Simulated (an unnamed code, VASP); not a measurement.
## ScGa3: VASP beside the unnamed code

INCAR

```
PREC = Accurate
ENCUT = 520
EDIFF = 1E-6
ISMEAR = -1
SIGMA = 0.05
LREAL = F
LASPH = T
NELM = 60
ALGO = Normal
ISIF = 2
LWAVE = F
LCHARG = F
GGA = CA
NBANDS = 33
```

KPOINTS

```
regular mesh
0
Gamma
  9 9 9
```

File POSCAR:

```
ScGa3
1.0
    4.0540500000      0.0000000000      0.0000000000
    0.0000000000      4.0540500000      0.0000000000
    0.0000000000      0.0000000000      4.0950000000
Sc Ga
1 3
Direct
    0.0000000000      0.0000000000      0.0000000000
    0.0000000000      0.5000000000      0.5000000000
    0.5000000000      0.0000000000      0.5000000000
    0.5000000000      0.5000000000      0.0000000000
```

Input for the unnamed code:

```yaml
crystal:
  lattice:
    - [4.05405, 0.0, 0.0]
    - [0.0, 4.05405, 0.0]
    - [0.0, 0.0, 4.095]
  atoms:
    - { symbol: Sc, position: [0.0, 0.0, 0.0] }
    - { symbol: Ga, position: [0.0, 0.5, 0.5] }
    - { symbol: Ga, position: [0.5, 0.0, 0.5] }
    - { symbol: Ga, position: [0.5, 0.5, 0.0] }
kpoints:
  mp_grid: { grid: [9, 9, 9] }
  band_path:
    path:
      - [0.0, 0.0, 0.0]
      - [0.0, 0.5, 0.0]
      - [0.5, 0.5, 0.0]
      - [0.0, 0.0, 0.0]
      - [0.0, 0.0, 0.5]
      - [0.0, 0.5, 0.5]
      - [0.5, 0.5, 0.5]
      - [0.0, 0.0, 0.5]
      - [0.0, 0.5, 0.0]
    npoints: 5
scf:
  occupations: { method: fermi_dirac, width: 0.05 }
hamiltonian:
  xc: lda
  pseudopotentials: { kind: all_electron, lapw: { basis_error: 0.001 } }
output:
  forces: true
  stress: true
  eigenvalues: true
```

Change from the starting cell: equal xx and yy strain of -1 %.

Alike in both runs: task single point; functional LDA; k mesh 9 × 9 × 9; occupations fermi-dirac, width 0.05 eV; no spin polarisation.

|  | VASP | unnamed code |
| --- | --- | --- |
| version | VASP 6.6.1 | unnamed code |
| potentials or method | VASP PAW LDA potentials, release 64 (Sc_sv, Ga_d), cutoff 520 eV | all-electron LAPW, scalar-relativistic |

|  | VASP | unnamed code | unnamed code less VASP |
| --- | --- | --- | --- |
| pressure (GPa) | -3.8 | -4.0 | -0.26 |
| traceless stress, the component that is largest in VASP (GPa) | -0.79 | -0.79 | +0.002 |

LDA's correlation is that of Perdew and Zunger in VASP and of Perdew and Wang (1992) in the unnamed code. The unnamed code ran all-electron here, and VASP with PAW potentials.

How long it took:

- unnamed code: 80 s of wall time on 1 thread of an Arm Neoverse V1, started by `dft run input.yaml --threads 1 --pin off --max-ram 4096MiB --backend cpu --events-out ev --progress --plain --runs-dir out`.

Each time is that of a single run on a shared host, so it is rough. A time includes anything else that the run computed. The unnamed code was a development build. These times show the scale of the cost.
